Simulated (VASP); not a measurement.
# MoS2 (P6_3/mmc) in VASP: single point with PBE

Aim: the single point of MoS2 with PBE.

Everything below comes from runs of VASP 6.6.1. Logs are shortened: lines on timing, memory, paths and dates and some standing lists are left out, and cuts for length are marked.

## 1. The cell of the first run

Symmetry: P6_3/mmc, No. 194, hexagonal system. The conventional cell has a = 3.122 Å, b = 3.122 Å, c = 12.083 Å, α = 90.00°, β = 90.00°, γ = 120.00°. Mo (site symmetry -6m2) has 6 S at 2.38 Å and 6 Mo at 3.12 Å within 3.2 Å. S (site symmetry 3m) has 3 Mo at 2.38 Å and 7 S at 3.11 to 3.12 Å within 3.2 Å.

## 2. Single point, PBE

INCAR reads:

```
SYSTEM = MoS2
ALGO = Normal
EDIFF = 1E-6
ENCUT = 500
GGA = PE
GGA_COMPAT = .FALSE.
ISIF = 2
ISMEAR = -1
LASPH = .TRUE.
LCHARG = .FALSE.
LREAL = .FALSE.
LWAVE = .FALSE.
NBANDS = 35
NELM = 120
PREC = Accurate
SIGMA = 0.01
```

KPOINTS reads:

```
k-points
0
G
  8 8 2
  0 0 0
```

POSCAR reads:

```
MoS2
1.0
    3.1223289321      0.0000000282      0.0000000000
   -1.5611644905      2.7040161600      0.0000000000
    0.0000000000      0.0000000000     12.0827026882
Mo S
2 4
Direct
    0.6666666667      0.3333333331      0.2500000000
    0.3333333336      0.6666666667      0.7500000001
    0.6666666667      0.3333333331      0.6213714201
    0.3333333336      0.6666666667      0.3786285801
    0.6666666667      0.3333333331      0.8786285801
    0.3333333336      0.6666666667      0.1213714200
```

Potentials or basis: VASP PAW PBE potentials, release 64 (Mo_sv, S).

Launch:

```console
cat potpaw_PBE.64/Mo_sv/POTCAR potpaw_PBE.64/S/POTCAR > POTCAR
mpirun -np 1 vasp_std > vasp.out
```

OUTCAR:

```text
SYSTEM = MoS2
   EDIFF = 1E-6
   ENCUT = 500
   GGA = PE
   ISIF = 2
   ISMEAR = -1
   LASPH = .TRUE.
   LREAL = .FALSE.
   NELM = 120
   PREC = Accurate

 ion  position               nearest neighbor table
   1  0.667  0.333  0.250-   6 2.38   6 2.38   4 2.38   6 2.38   4 2.38   4 2.38
   2  0.333  0.667  0.750-   5 2.38   3 2.38   5 2.38   3 2.38   5 2.38   3 2.38
   3  0.667  0.333  0.621-   2 2.38   2 2.38   2 2.38
   4  0.333  0.667  0.379-   1 2.38   1 2.38   1 2.38
   5  0.667  0.333  0.879-   2 2.38   2 2.38   2 2.38
   6  0.333  0.667  0.121-   1 2.38   1 2.38   1 2.38

  LATTYP: Found a hexagonal cell.
 ALAT       =     3.1223289321
 C/A-ratio  =     3.8697725163

  Lattice vectors:

 A1 = (   3.1223289321,   0.0000000282,   0.0000000000)
 A2 = (  -1.5611644905,   2.7040161600,   0.0000000000)
 A3 = (   0.0000000000,   0.0000000000,  12.0827026882)

Analysis of symmetry for initial positions (statically):
=====================================================================
 Subroutine PRICEL returns:
 Original cell was already a primitive cell.

 Routine SETGRP: Setting up the symmetry group for a
 hexagonal supercell.

 Subroutine GETGRP returns: Found 24 space group operations
 (whereof 12 operations were pure point group operations)
 out of a pool of 24 trial point group operations.

The static configuration has the point symmetry D_3d.
 The point group associated with its full space group is D_6h.

Analysis of symmetry for dynamics (positions and initial velocities):
=====================================================================
 Subroutine PRICEL returns:
 Original cell was already a primitive cell.

 Routine SETGRP: Setting up the symmetry group for a
 hexagonal supercell.

 Subroutine GETGRP returns: Found 24 space group operations
 (whereof 12 operations were pure point group operations)
 out of a pool of 24 trial point group operations.

The dynamic configuration has the point symmetry D_3d.
 The point group associated with its full space group is D_6h.

 Subroutine INISYM returns: Found 24 space group operations
 (whereof 12 operations are pure point group operations),
 and found     1 'primitive' translations

----------------------------------------------------------------------------------------

                                     Primitive cell

  volume of cell :     102.0122

  direct lattice vectors                    reciprocal lattice vectors
     3.122328932  0.000000028  0.000000000     0.320273750  0.184910139  0.000000000
    -1.561164490  2.704016160  0.000000000    -0.000000003  0.369820273  0.000000000
     0.000000000  0.000000000 12.082702688     0.000000000  0.000000000  0.082762940

  length of vectors
     3.122328932  3.122328932 12.082702688     0.369820273  0.369820273  0.082762940

  position of ions in fractional coordinates (direct lattice)
     0.666666667  0.333333333  0.250000000
     0.333333334  0.666666667  0.750000000
     0.666666667  0.333333333  0.621371420
     0.333333334  0.666666667  0.378628580
     0.666666667  0.333333333  0.878628580
     0.333333334  0.666666667  0.121371420

  ion indices of the primitive-cell ions
   primitive index   ion index
                 1           1
                 2           2
                 3           3
                 4           4
                 5           5
                 6           6

----------------------------------------------------------------------------------------

 KPOINTS: k-points

Automatic generation of k-mesh.
 Grid dimensions read from file:
 generate k-points for:    8    8    2

 Generating k-lattice:

  Cartesian coordinates                     Fractional coordinates (reciprocal lattice)
     0.040034219  0.023113767  0.000000000     0.125000000 -0.000000000  0.000000000
    -0.000000000  0.046227534  0.000000000     0.000000000  0.125000000  0.000000000
     0.000000000  0.000000000  0.041381470     0.000000000  0.000000000  0.500000000

  Length of vectors
     0.046227534  0.046227534  0.041381470

  Shift w.r.t. Gamma in fractional coordinates (k-lattice)
     0.000000000  0.000000000  0.000000000

 Subroutine IBZKPT returns following result:
 ===========================================

 Found     20 irreducible k-points:

 Following reciprocal coordinates:
            Coordinates               Weight
  0.000000  0.000000  0.000000      1.000000
  0.125000  0.000000  0.000000      6.000000
  0.250000  0.000000  0.000000      6.000000
  0.375000  0.000000  0.000000      6.000000
  0.500000  0.000000  0.000000      3.000000
  0.125000  0.125000  0.000000      6.000000
[... 12 lines left out ...]
  0.250000  0.250000  0.500000      6.000000
  0.375000  0.250000  0.500000      6.000000
   k-points           NKPTS =     20   k-points in BZ     NKDIM =     20   number of bands    NBANDS=     35
   number of dos      NEDOS =    301   number of ions     NIONS =      6
   total plane-waves  NPLWV =  51840
   dimension x,y,z NGX =    24 NGY =   24 NGZ =   90
   dimension x,y,z NGXF=    48 NGYF=   48 NGZF=  180
   ions per type =               2   4
   NGX,Y,Z   is equivalent  to a cutoff of  12.78, 12.78, 12.38 a.u.
   NGXF,Y,Z  is equivalent  to a cutoff of  25.56, 25.56, 24.77 a.u.
 SYSTEM =  MoS2
   PREC   = accura    normal or accurate (medium, high low for compatibility)
   ISTART =      0    job   : 0-new  1-cont  2-samecut
   ICHARG =      2    charge: 1-file 2-atom 10-const
   ISPIN  =      1    spin polarized calculation?
   LNONCOLLINEAR =      F non collinear calculations
   LSORBIT =      F    spin-orbit coupling
   LASPH  =      T    aspherical Exc in radial PAW
   ENCUT  =  500.0 eV  36.75 Ry    6.06 a.u.   5.69  5.69 22.03*2*pi/ulx,y,z
   NELM   =    120;   NELMIN=  2; NELMDL= -5     # of ELM steps
   EDIFF  = 0.1E-05   stopping-criterion for ELM
   LREAL  =      F    real-space projection
   EDIFFG = 0.1E-04   stopping-criterion for IOM
   NSW    =      0    number of steps for IOM
   IBRION =     -1    ionic relax: 0-MD 1-quasi-New 2-CG
   NFREE  =      0    steps in history (QN), initial steepest desc. (CG)
   ISIF   =      2    stress and relaxation
   ISYM   =      2    0-nonsym 1-usesym 2-fastsym
   POTIM  = 0.5000    time-step for ionic-motion
   TEBEG  =    0.0;   TEEND  =   0.0 temperature during run
   PSTRESS=    0.0 pullay stress
   NELECT =      52.0000    total number of electrons
   NUPDOWN=      -1.0000    fix difference up-down
   EMIN   =  10.00;   EMAX   =-10.00  energy-range for DOS
   EFERMI =   0.00;   METHOD = LEGACY
   ISMEAR =    -1;   SIGMA  =   0.01  broadening in eV -4-tet -1-fermi 0-gaus
   EFERMI_NEDOS =   21; number of points for ismear=-14 and -15
   IALGO  =     38    algorithm
   IMIX   =      4    mixing-type and parameters
     AMIX     =   0.40;   BMIX     =  1.00
     AMIX_MAG =   1.60;   BMIX_MAG =  1.00
  volume/ion in A,a.u.               =      17.00       114.74
  Fermi-wavevector in a.u.,A,eV,Ry     =   1.307752  2.471292 23.268878  1.710214
  Thomas-Fermi vector in A             =   2.438465
   LORBIT       =      0    0 simple, 1 ext, 2 COOP (PROOUT), +10 PAW based schemes
   GGA     = PE    functional components
   LHFCALC =     F    Hartree Fock is set to
   AEXX    =    0.0000 exact exchange contribution
   IVDW    =     0    specifies the selected vdW correction
   LEPSILON=     F    determine dielectric tensor
   LRPA    =     F    only Hartree local field effects (RPA)
 non-spin polarized calculation
  energy-cutoff  :      500.00
  volume of cell :      102.01
 maximum number of plane-waves:      2613
 NGX is ok and might be reduce to    24

 number of electron      52.0000004 magnetization

 Free energy of the ion-electron system (eV)
  ---------------------------------------------------
  ext. energy  EPLUGINS =         0.00000000
  ---------------------------------------------------
  free energy    TOTEN  =       -43.46644796 eV

  energy without entropy =      -43.46644796  energy(sigma->0) =      -43.46644796

 E-fermi :   8.4463     XC(G=0): -11.0897

 val. band max:        8.1747748280   @ k =   0.0000   0.0000   0.0000
 cond. band min:       9.0983793168   @ k =   0.2500   0.1250   0.0000
 fundamental gap:      0.9236044888
 Fermi energy:         8.4462863686

 k-point     1 :       0.0000    0.0000    0.0000
  band No.  band energies     occupation
      1     -53.3342      2.00000
      2     -53.3342      2.00000
      3     -27.5245      2.00000
      4     -27.5244      2.00000
      5     -27.2506      2.00000
      6     -27.2506      2.00000
[... 27 lines left out ...]
     34      10.7314      0.00000
     35      13.9413      0.00000

 k-point     2 :       0.1250    0.0000    0.0000
  band No.  band energies     occupation
      1     -53.3271      2.00000
      2     -53.3271      2.00000
      3     -27.5108      2.00000
      4     -27.5107      2.00000
      5     -27.3193      2.00000
      6     -27.3193      2.00000
[... 27 lines left out ...]
     34      10.8156      0.00000
     35      14.9780      0.00000

 k-point     3 :       0.2500    0.0000    0.0000
  band No.  band energies     occupation
      1     -53.3099      2.00000
      2     -53.3099      2.00000
      3     -27.4822      2.00000
      4     -27.4822      2.00000
      5     -27.4776      2.00000
      6     -27.4775      2.00000
[... 27 lines left out ...]
     34      11.5739      0.00000
     35      15.7323      0.00000

 k-point     4 :       0.3750    0.0000    0.0000
  band No.  band energies     occupation
      1     -53.2926      2.00000
      2     -53.2926      2.00000
      3     -27.6412      2.00000
      4     -27.6412      2.00000
      5     -27.4442      2.00000
      6     -27.4441      2.00000
[... 27 lines left out ...]
     34      12.0684      0.00000
     35      14.3239      0.00000

 k-point     5 :       0.5000    0.0000    0.0000
  band No.  band energies     occupation
      1     -53.2855      2.00000
      2     -53.2854      2.00000
      3     -27.7059      2.00000
      4     -27.7059      2.00000
      5     -27.4303      2.00000
      6     -27.4302      2.00000
[... 486 lines left out ...]
 k-point    18 :       0.3750    0.1250    0.5000
  band No.  band energies     occupation
      1     -53.2855      2.00000
      2     -53.2855      2.00000
      3     -27.6709      2.00000
      4     -27.6709      2.00000
      5     -27.4303      2.00000
      6     -27.4303      2.00000
[... 27 lines left out ...]
     34      11.9463      0.00000
     35      14.5040      0.00000

 k-point    19 :       0.2500    0.2500    0.5000
  band No.  band energies     occupation
      1     -53.2855      2.00000
      2     -53.2855      2.00000
      3     -27.6224      2.00000
      4     -27.6224      2.00000
      5     -27.4427      2.00000
      6     -27.4427      2.00000
[... 27 lines left out ...]
     34      12.3453      0.00000
     35      15.2284      0.00000

 k-point    20 :       0.3750    0.2500    0.5000
  band No.  band energies     occupation
      1     -53.2804      2.00000
      2     -53.2804      2.00000
      3     -27.6277      2.00000
      4     -27.6277      2.00000
      5     -27.4952      2.00000
      6     -27.4952      2.00000
[... 27 lines left out ...]
     34      12.4715      0.00000
     35      14.7882      0.00000

------------------------ aborting loop because EDIFF is reached ----------------------------------------

  FORCE on cell =-STRESS in cart. coord.  units (eV):
  Direction    XX          YY          ZZ          XY          YZ          ZX
  --------------------------------------------------------------------------------------
  -------------------------------------------------------------------------------------
  Total        5.1558616      5.1558616      5.1271530     -0.0000000     -0.0000000      0.0000000
  in kB       80.9766497     80.9766497     80.5257596     -0.0000000     -0.0000000      0.0000000
  external PRESSURE =      80.8263530 kB  Pullay stress =       0.0000000 kB

 VOLUME and BASIS-vectors are now :
 -----------------------------------------------------------------------------
  energy-cutoff  :      500.00
  volume of cell :      102.01
      direct lattice vectors                 reciprocal lattice vectors
     3.122328932  0.000000028  0.000000000     0.320273750  0.184910139  0.000000000
    -1.561164490  2.704016160  0.000000000    -0.000000003  0.369820273  0.000000000
     0.000000000  0.000000000 12.082702688     0.000000000  0.000000000  0.082762940

 POSITION                                       TOTAL-FORCE (eV/Angst)
 -----------------------------------------------------------------------------------
      1.56116      0.90134      3.02068         0.000000     -0.000000      0.000000
     -0.00000      1.80268      9.06203        -0.000000      0.000000     -0.000000
      1.56116      0.90134      7.50785         0.000000     -0.000000     -0.398757
     -0.00000      1.80268      4.57486        -0.000000      0.000000      0.398757
      1.56116      0.90134     10.61621         0.000000      0.000000      0.398757
     -0.00000      1.80268      1.46649        -0.000000      0.000000     -0.398757
 -----------------------------------------------------------------------------------
    total drift:                               -0.000001      0.000001     -0.000001

  FREE ENERGIE OF THE ION-ELECTRON SYSTEM (eV)
  ---------------------------------------------------
  free  energy   TOTEN  =       -43.4664479564 eV

  energy  without entropy=      -43.4664479564  energy(sigma->0) =      -43.46644796
```

Wall time 45 s (1 thread of Intel Xeon 8481C, shared host); peak memory 0.24 GiB.

Results:

| Quantity | Value |
| --- | --- |
| Free energy | -43.4664 eV |
| Pressure | 8.1 GPa |
| Largest force | 0.399 eV/Å |
| Band gap on the k mesh | 0.92 eV (least direct gap 2.05 eV) |

Forces on the atoms (eV/Å):
```
Mo   0.000  0.000  0.000
Mo   0.000  0.000  0.000
S    0.000  0.000 -0.399
S    0.000  0.000  0.399
S    0.000  0.000  0.399
S    0.000  0.000 -0.399
```

Caveat: the cell stands under pressure; this functional lacks dispersion, which binds layers or chains, so the pressure and a relaxed spacing across them are unreliable. A k mesh can miss the band edges.
